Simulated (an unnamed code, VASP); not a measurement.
MgS in VASP and in the unnamed code

```
Mg S
1.0
     0.00000    2.82577    2.82577
     2.82577    0.00000    2.82577
     2.82577    2.82577    0.00000
Mg S
1 1
Cartesian
  0.0000 0.0000 0.0000
  1.4129 1.4129 1.4129
```

Alike in both runs: task single point; functional HSE06; k mesh 6 × 6 × 6; no spin polarisation.

```csv
,VASP,unnamed code
version,VASP 6.6.1,unnamed code
potentials or method,"VASP PAW PBE potentials, release 64 (Mg, S)","scalar-relativistic, plane waves, PAW"
plane-wave cutoff (eV),520,420
occupations,"gaussian, width 0.01 eV",fixed
valence electrons in the cell,8,16
```

|  | VASP | unnamed code | unnamed code less VASP |
| --- | --- | --- | --- |
| gap on the k mesh at the Fermi level (eV) | 4.54 | 4.56 | +0.018 |
| least direct gap on the mesh (eV) | 4.54 | 4.56 | +0.018 |
| pressure (GPa) | 0.2 | 0.4 | +0.17 |

VASP's potentials hold 8 valence electrons a cell and the unnamed code's 16, so a difference there can come from the potentials and not from the codes. The unnamed code's warnings: stress exchange threshold loose, stress scf threshold loose.

Cost of the runs:

- unnamed code: 23 s of wall time on 2 threads of an Intel Xeon 6975P-C (Granite Rapids), started by `dft run input.yaml --threads 2 --pin off --max-ram 5120MiB --backend cpu --events-out ev --progress --plain --runs-dir out`.

Each time is that of a single run on a shared host, so it is rough. A time includes anything else that the run computed. The unnamed code was a development build. These times show the scale of the cost.
